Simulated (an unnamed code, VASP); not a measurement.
## Ti: VASP beside the unnamed code

File INCAR:

```
PREC     = Accurate       # precision mode
ENCUT    = 500            # plane-wave cutoff, eV
EDIFF    = 1E-7           # SCF threshold, eV
ISMEAR   = 0              # smearing method
SIGMA    = 0.1            # smearing width, eV
LREAL    = False          # projectors in reciprocal space
LASPH    = True           # aspherical terms in the spheres
NELM     = 120            # most SCF steps
ALGO     = Normal         # electronic algorithm
ISIF     = 3              # what is computed and relaxed
LWAVE    = False          # write WAVECAR
LCHARG   = False          # write CHGCAR
GGA      = PE             # functional
IBRION   = 2              # ionic algorithm
NSW      = 90             # ionic steps
EDIFFG   = -0.04          # ionic threshold
GGA_COMPAT= False        
NELMIN   = 4
```

The input KPOINTS:

```
Automatic mesh
0
Gamma
  6 6 2
```

File POSCAR:

```
Ti
1.0
    2.9654869832      0.0000000000      0.0000000000
   -1.4827434916      2.5681870621      0.0000000000
    0.0000000000      0.0000000000      9.5642808275
Ti
4
Direct
    0.0000000000      0.0000000000      0.0000000000
    0.0000000000      0.0000000000      0.5000000000
    0.3333333333      0.6666666667      0.7500000000
    0.6666666667      0.3333333333      0.2500000000
```

Input for the unnamed code:

```yaml
crystal:
  lattice:
    - [2.9654869832, 0.0, 0.0]
    - [-1.4827434916, 2.5681870621, 0.0]
    - [0.0, 0.0, 9.5642808275]
  atoms:
    - { symbol: Ti, position: [0.0, 0.0, 0.0] }
    - { symbol: Ti, position: [0.0, 0.0, 0.5] }
    - { symbol: Ti, position: [0.3333333333, 0.6666666667, 0.75] }
    - { symbol: Ti, position: [0.6666666667, 0.3333333333, 0.25] }
basis:
  ecutwfc: 420
kpoints:
  mp_grid: { grid: [6, 6, 2] }
hamiltonian:
  xc: pbe
scf:
  occupations: { method: gaussian, width: 0.1 }
  lower_state_search: "off"
output:
  forces: true
  stress: true
  eigenvalues: true
relax:
  adjacent_minimum: "off"
  f_tol: 0.04
  max_steps: 70
  cell: { stress_tol: 0.4 }
```

Alike in both runs: task relaxation of cell and atoms; functional PBE; k mesh 6 × 6 × 2; occupations gaussian, width 0.1 eV; no spin polarisation.

```csv
,VASP,unnamed code
version,VASP 6.6.1,unnamed code
potentials or method,"VASP PAW PBE potentials, release 64 (Ti_sv)","scalar-relativistic, plane waves, PAW"
plane-wave cutoff (eV),500,420
valence electrons in the cell,48,48
```

The unnamed code gave:

- gap on the k mesh at the Fermi level, each at its own relaxed structure (eV): none
- relaxed volume (Å³/atom): 17.44
- relaxed length of the cell vector where the two differ most in proportion (Å): 2.925

**Question.** Estimate VASP's values.

**Answer.** gap on the k mesh at the Fermi level, each at its own relaxed structure (eV): none; relaxed volume (Å³/atom): 17.41; relaxed length of the cell vector where the two differ most in proportion (Å): 2.922.

A gap of «none» marks a metal or a gap that the smearing closes.

The k mesh is coarse, so the values compare programs but aren't converged.
